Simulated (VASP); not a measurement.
# TiGe (Fm-3m) in VASP: single point with PBE0

Aim: the single point of TiGe with PBE0.

All numbers are computed with VASP 6.6.1; they aren't measurements. Logs are shortened: lines on timing, memory, paths and dates and some standing lists are left out, and cuts for length are marked.

## 1. The cell of the first run

It takes space group Fm-3m (No. 225, cubic). The conventional cell has a = 5.173 Å, b = 5.173 Å, c = 5.173 Å, α = 90.00°, β = 90.00°, γ = 90.00°. Within 3.4 Å of Ti (site symmetry m-3m) lie 6 Ge at 2.59 Å. Ge (site symmetry m-3m) has 6 Ti at 2.59 Å within 3.4 Å.

## 2. Single point, PBE0

Contents of POSCAR:

```
TiGe
1.0
    0.0000000000      2.5864191229      2.5864191229
    2.5864191229      0.0000000000      2.5864191229
    2.5864191229      2.5864191229      0.0000000000
Ti Ge
1 1
Direct
    0.0000000000      0.0000000000      0.0000000000
    0.5000000000      0.5000000000      0.5000000000
```

Contents of INCAR.step1:

```
SYSTEM = TiGe
PREC = Accurate
ENCUT = 520
EDIFF = 1E-5
ISMEAR = 0
SIGMA = 0.05
LREAL = .FALSE.
LASPH = .TRUE.
NELM = 100
ALGO = Normal
ISIF = 2
LWAVE = .TRUE.
LCHARG = .FALSE.
GGA = PE
NBANDS = 20
```

Contents of INCAR.step2:

```
SYSTEM = TiGe
PREC = Accurate
ENCUT = 520
EDIFF = 1E-6
ISMEAR = 0
SIGMA = 0.05
LREAL = .FALSE.
LASPH = .TRUE.
NELM = 100
ALGO = Normal
ISIF = 2
LWAVE = .FALSE.
LCHARG = .FALSE.
GGA = PE
LHFCALC = .TRUE.
AEXX = 0.25
PRECFOCK = Normal
ISTART = 1
NBANDS = 20
```

Contents of KPOINTS:

```
regular mesh
0
G
  6 6 6
  0 0 0
```

Potentials or basis: VASP PAW PBE potentials, release 64 (Ti_sv, Ge_d).

The run is started by

```sh
> cat potpaw_PBE.64/Ti_sv/POTCAR potpaw_PBE.64/Ge_d/POTCAR > POTCAR
> cp INCAR.step1 INCAR
> mpirun -np 1 vasp_std > vasp.out
> cp INCAR.step2 INCAR
> mpirun -np 1 vasp_std > vasp.out
```

OUTCAR:

```text
SYSTEM = TiGe
   PREC = Accurate
   ENCUT = 520
   EDIFF = 1E-6
   ISMEAR = 0
   LREAL = .FALSE.
   LASPH = .TRUE.
   NELM = 100
   ISIF = 2
   GGA = PE
   LHFCALC = .TRUE.
   AEXX = 0.25
   PRECFOCK = Normal
   ISTART = 1

 ion  position               nearest neighbor table
   1  0.000  0.000  0.000-   2 2.59   2 2.59   2 2.59   2 2.59   2 2.59   2 2.59
   2  0.500  0.500  0.500-   1 2.59   1 2.59   1 2.59   1 2.59   1 2.59   1 2.59

  LATTYP: Found a face centered cubic cell.
 ALAT       =     5.1728382458

  Lattice vectors:

 A1 = (   0.0000000000,   2.5864191229,   2.5864191229)
 A2 = (   2.5864191229,   0.0000000000,   2.5864191229)
 A3 = (   2.5864191229,   2.5864191229,   0.0000000000)

Analysis of symmetry for initial positions (statically):
=====================================================================
 Subroutine PRICEL returns:
 Original cell was already a primitive cell.

 Routine SETGRP: Setting up the symmetry group for a
 face centered cubic supercell.

 Subroutine GETGRP returns: Found 48 space group operations
 (whereof 48 operations were pure point group operations)
 out of a pool of 48 trial point group operations.

The static configuration has the point symmetry O_h .

Analysis of symmetry for dynamics (positions and initial velocities):
=====================================================================
 Subroutine PRICEL returns:
 Original cell was already a primitive cell.

 Routine SETGRP: Setting up the symmetry group for a
 face centered cubic supercell.

 Subroutine GETGRP returns: Found 48 space group operations
 (whereof 48 operations were pure point group operations)
 out of a pool of 48 trial point group operations.

The dynamic configuration has the point symmetry O_h .

 Subroutine INISYM returns: Found 48 space group operations
 (whereof 48 operations are pure point group operations),
 and found     1 'primitive' translations

----------------------------------------------------------------------------------------

                                     Primitive cell

  volume of cell :      34.6040

  direct lattice vectors                    reciprocal lattice vectors
     0.000000000  2.586419123  2.586419123    -0.193317470  0.193317470  0.193317470
     2.586419123  0.000000000  2.586419123     0.193317470 -0.193317470  0.193317470
     2.586419123  2.586419123  0.000000000     0.193317470  0.193317470 -0.193317470

  length of vectors
     3.657749002  3.657749002  3.657749002     0.334835679  0.334835679  0.334835679

  position of ions in fractional coordinates (direct lattice)
     0.000000000  0.000000000  0.000000000
     0.500000000  0.500000000  0.500000000

  ion indices of the primitive-cell ions
   primitive index   ion index
                 1           1
                 2           2

----------------------------------------------------------------------------------------

 KPOINTS: regular mesh

Automatic generation of k-mesh.
 Grid dimensions read from file:
 generate k-points for:    6    6    6

 Generating k-lattice:

  Cartesian coordinates                     Fractional coordinates (reciprocal lattice)
    -0.032219578  0.032219578  0.032219578     0.166666667  0.000000000  0.000000000
     0.032219578 -0.032219578  0.032219578     0.000000000  0.166666667  0.000000000
     0.032219578  0.032219578 -0.032219578     0.000000000  0.000000000  0.166666667

  Length of vectors
     0.055805947  0.055805947  0.055805947

  Shift w.r.t. Gamma in fractional coordinates (k-lattice)
     0.000000000  0.000000000  0.000000000

 Subroutine IBZKPT returns following result:
 ===========================================

 Found     16 irreducible k-points:

 Following reciprocal coordinates:
            Coordinates               Weight
  0.000000  0.000000  0.000000      1.000000
  0.166667  0.000000  0.000000      8.000000
  0.333333  0.000000  0.000000      8.000000
  0.500000  0.000000  0.000000      4.000000
  0.166667  0.166667  0.000000      6.000000
  0.333333  0.166667  0.000000     24.000000
[... 8 lines left out ...]
 -0.333333  0.333333  0.166667     24.000000
 -0.333333  0.500000  0.166667     12.000000
   k-points           NKPTS =     16   k-points in BZ     NKDIM =    216   number of bands    NBANDS=     20
   number of dos      NEDOS =    301   number of ions     NIONS =      2
   total plane-waves  NPLWV =  21952
   dimension x,y,z NGX =    28 NGY =   28 NGZ =   28
   dimension x,y,z NGXF=    56 NGYF=   56 NGZF=   56
   ions per type =               1   1
   NGX,Y,Z   is equivalent  to a cutoff of  12.73, 12.73, 12.73 a.u.
   NGXF,Y,Z  is equivalent  to a cutoff of  25.45, 25.45, 25.45 a.u.
 SYSTEM =  TiGe
   PREC   = accura    normal or accurate (medium, high low for compatibility)
   ISTART =      1    job   : 0-new  1-cont  2-samecut
   ICHARG =      0    charge: 1-file 2-atom 10-const
   ISPIN  =      1    spin polarized calculation?
   LNONCOLLINEAR =      F non collinear calculations
   LSORBIT =      F    spin-orbit coupling
   LASPH  =      T    aspherical Exc in radial PAW
   ENCUT  =  520.0 eV  38.22 Ry    6.18 a.u.   6.80  6.80  6.80*2*pi/ulx,y,z
   NELM   =    100;   NELMIN=  2; NELMDL=  0     # of ELM steps
   EDIFF  = 0.1E-05   stopping-criterion for ELM
   LREAL  =      F    real-space projection
   EDIFFG = 0.1E-04   stopping-criterion for IOM
   NSW    =      0    number of steps for IOM
   IBRION =     -1    ionic relax: 0-MD 1-quasi-New 2-CG
   NFREE  =      0    steps in history (QN), initial steepest desc. (CG)
   ISIF   =      2    stress and relaxation
   ISYM   =      3    0-nonsym 1-usesym 2-fastsym
   POTIM  = 0.5000    time-step for ionic-motion
   TEBEG  =    0.0;   TEEND  =   0.0 temperature during run
   PSTRESS=    0.0 pullay stress
   NELECT =      26.0000    total number of electrons
   NUPDOWN=      -1.0000    fix difference up-down
   EMIN   =  10.00;   EMAX   =-10.00  energy-range for DOS
   EFERMI =   0.00;   METHOD = LEGACY
   ISMEAR =     0;   SIGMA  =   0.05  broadening in eV -4-tet -1-fermi 0-gaus
   EFERMI_NEDOS =   21; number of points for ismear=-14 and -15
   IALGO  =     38    algorithm
   IMIX   =      1    mixing-type and parameters
     AMIX     =   0.40;   BMIX     =  1.00
     AMIX_MAG =   1.60;   BMIX_MAG =  1.00
  volume/ion in A,a.u.               =      17.30       116.76
  Fermi-wavevector in a.u.,A,eV,Ry     =   1.488300  2.812479 30.137392  2.215036
  Thomas-Fermi vector in A             =   2.601352
   LORBIT       =      0    0 simple, 1 ext, 2 COOP (PROOUT), +10 PAW based schemes
   GGA     = PE    functional components
   LHFCALC =     T    Hartree Fock is set to
   PRECFOCK=normal    Normal, Fast or Accurate (Low or Medium for compatibility)
   ENCUT4O =  -1.0   cutoff for four orbital integrals eV
   NKREDX  =     1    reduce k-point grid by
   NKREDY  =     1    reduce k-point grid by
   NKREDZ  =     1    reduce k-point grid by
   AEXX    =    0.2500 exact exchange contribution
   HFSCREEN=    0.0000 screening length (either q_TF or 0.3 A-1)
   HFSCREENC=   0.0000 screening length for correlation (either q_TF or 0.3 A-1)
   ENCUTFOCK=  -1.0 apply spherical cutoff to Coloumb kernel
   IVDW    =     0    specifies the selected vdW correction
   LEPSILON=     F    determine dielectric tensor
   LRPA    =     F    only Hartree local field effects (RPA)
 non-spin polarized calculation
 Gauss-broadening in eV      SIGMA  =   0.05
  energy-cutoff  :      520.00
  volume of cell :       34.60
 maximum number of plane-waves:       941
  NGX = 24; NGY = 24; NGZ = 24

 number of electron      25.9999996 magnetization

 Free energy of the ion-electron system (eV)
  ---------------------------------------------------
  ext. energy  EPLUGINS =         0.00000000
  ---------------------------------------------------
  free energy    TOTEN  =       -17.38983611 eV

  energy without entropy =      -17.38983611  energy(sigma->0) =      -17.38983611

 E-fermi :   7.7950     XC(G=0):  -9.0832

 val. band max:        7.5373950594   @ k =   0.1667   0.1667   0.0000
 cond. band min:       8.0604822317   @ k =   0.5000   0.5000   0.0000
 fundamental gap:      0.5230871723
 Fermi energy:         7.7949731848

 k-point     1 :       0.0000    0.0000    0.0000
  band No.  band energies     occupation
      1     -54.7533      2.00000
      2     -29.3499      2.00000
      3     -29.3497      2.00000
      4     -29.3393      2.00000
      5     -19.8240      2.00000
      6     -19.8240      2.00000
[... 12 lines left out ...]
     19      17.8963      0.00000
     20      18.0969      0.00000

 k-point     2 :       0.1667    0.0000    0.0000
  band No.  band energies     occupation
      1     -54.7510      2.00000
      2     -29.3757      2.00000
      3     -29.3542      2.00000
      4     -29.3444      2.00000
      5     -19.8178      2.00000
      6     -19.8176      2.00000
[... 12 lines left out ...]
     19      17.4311      0.00000
     20      19.4965      0.00000

 k-point     3 :       0.3333    0.0000    0.0000
  band No.  band energies     occupation
      1     -54.7464      2.00000
      2     -29.4289      2.00000
      3     -29.3635      2.00000
      4     -29.3538      2.00000
      5     -19.8061      2.00000
      6     -19.8054      2.00000
[... 12 lines left out ...]
     19      15.2697      0.00000
     20      18.2993      0.00000

 k-point     4 :       0.5000    0.0000    0.0000
  band No.  band energies     occupation
      1     -54.7441      2.00000
      2     -29.4555      2.00000
      3     -29.3680      2.00000
      4     -29.3583      2.00000
      5     -19.8007      2.00000
      6     -19.7998      2.00000
[... 245 lines left out ...]
 k-point    15 :      -0.3333    0.3333    0.1667
  band No.  band energies     occupation
      1     -54.7417      2.00000
      2     -29.4323      2.00000
      3     -29.4002      2.00000
      4     -29.3788      2.00000
      5     -19.8145      2.00000
      6     -19.8016      2.00000
[... 12 lines left out ...]
     19      17.4696      0.00000
     20      18.8457      0.00000

 k-point    16 :      -0.3333    0.5000    0.1667
  band No.  band energies     occupation
      1     -54.7409      2.00000
      2     -29.4317      2.00000
      3     -29.4018      2.00000
      4     -29.3865      2.00000
      5     -19.8196      2.00000
      6     -19.8055      2.00000
[... 12 lines left out ...]
     19      17.1684      0.00000
     20      18.5324      0.00000

------------------------ aborting loop because EDIFF is reached ----------------------------------------

  FORCE on cell =-STRESS in cart. coord.  units (eV):
  Direction    XX          YY          ZZ          XY          YZ          ZX
  --------------------------------------------------------------------------------------
  -------------------------------------------------------------------------------------
  Total       -0.3850368     -0.3850368     -0.3850368     -0.0000000     -0.0000000      0.0000000
  in kB      -17.8273221    -17.8273221    -17.8273221     -0.0000000     -0.0000000      0.0000000
  external PRESSURE =     -17.8273221 kB  Pullay stress =       0.0000000 kB

 VOLUME and BASIS-vectors are now :
 -----------------------------------------------------------------------------
  energy-cutoff  :      520.00
  volume of cell :       34.60
      direct lattice vectors                 reciprocal lattice vectors
     0.000000000  2.586419123  2.586419123    -0.193317470  0.193317470  0.193317470
     2.586419123  0.000000000  2.586419123     0.193317470 -0.193317470  0.193317470
     2.586419123  2.586419123  0.000000000     0.193317470  0.193317470 -0.193317470

 POSITION                                       TOTAL-FORCE (eV/Angst)
 -----------------------------------------------------------------------------------
      0.00000      0.00000      0.00000         0.000000      0.000000      0.000000
      2.58642      2.58642      2.58642         0.000000      0.000000      0.000000
 -----------------------------------------------------------------------------------
    total drift:                               -0.000000     -0.000000     -0.000000

  FREE ENERGIE OF THE ION-ELECTRON SYSTEM (eV)
  ---------------------------------------------------
  free  energy   TOTEN  =       -17.3898361148 eV

  energy  without entropy=      -17.3898361148  energy(sigma->0) =      -17.38983611
```

It took 2.3 h on 1 thread of Intel Xeon Platinum 8259CL at 2.50GHz (Skylake/Cascade Lake), shared host; peak memory 0.19 GiB.

Results:

* Free energy: -17.3898 eV
* Pressure: -1.8 GPa
* Band gap on the k mesh: zero (bands 13 and 14 overlap by 1.06 eV)

Caveat: the PAW data sets were made with another functional, which shifts forces and pressure a little.

The gap in the log of VASP goes by the Fermi energy; the results here count the filled bands.